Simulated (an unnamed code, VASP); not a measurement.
**SnBi3O: VASP beside the unnamed code**

```
CELL_PARAMETERS angstrom
4.82019 0.00000 0.00000
0.00000 4.82019 0.00000
0.00000 0.00000 8.74514
ATOMIC_POSITIONS crystal
Sn 0.50000 0.50000 0.12515
Bi 0.50000 0.00000 0.86559
Bi 0.00000 0.50000 0.86559
Bi 0.50000 0.50000 0.59700
O 0.50000 0.50000 0.35144
```

Alike in both runs: functional PBE; k mesh 4 × 4 × 2; occupations gaussian, width 0.1 eV; no spin polarisation.

The unnamed code relaxed the structure, and its values are those at the end. VASP's run is a single point on that final structure, the one shown.

|  | VASP | unnamed code |
| --- | --- | --- |
| version | VASP 6.6.1 | unnamed code |
| potentials or method | VASP PAW PBE potentials, release 64 (Sn_d, Bi_d, O) | scalar-relativistic, plane waves, PAW |
| plane-wave cutoff (eV) | 520 | 420 |
| valence electrons in the cell | 65 | 65 |

|  | VASP | unnamed code | unnamed code less VASP |
| --- | --- | --- | --- |
| gap on the k mesh at the Fermi level (eV) | none | none | - |
| pressure (GPa) | 0.0 | 0.0 | +0.01 |
| rms of the force components (eV/Å) | 0.023 | 0.005 | -0.0176 |

A gap of «none» marks a metal or a gap that the smearing closes. With one functional, cell and mesh, what is left measures potentials, basis and numerics.

Neither program's run includes spin-orbit coupling.

Cost of the runs:

- unnamed code: 102 s of wall time on 1 thread of an Arm Neoverse V2, started by `dft run input.yaml --threads 1 --pin off --max-ram 2560MiB --backend cpu --events-out ev --progress --plain --runs-dir out`.

Each time is that of a single run on a shared host, so it is rough. The unnamed code's time covers its whole relaxation, of 13 steps. The unnamed code was a development build.
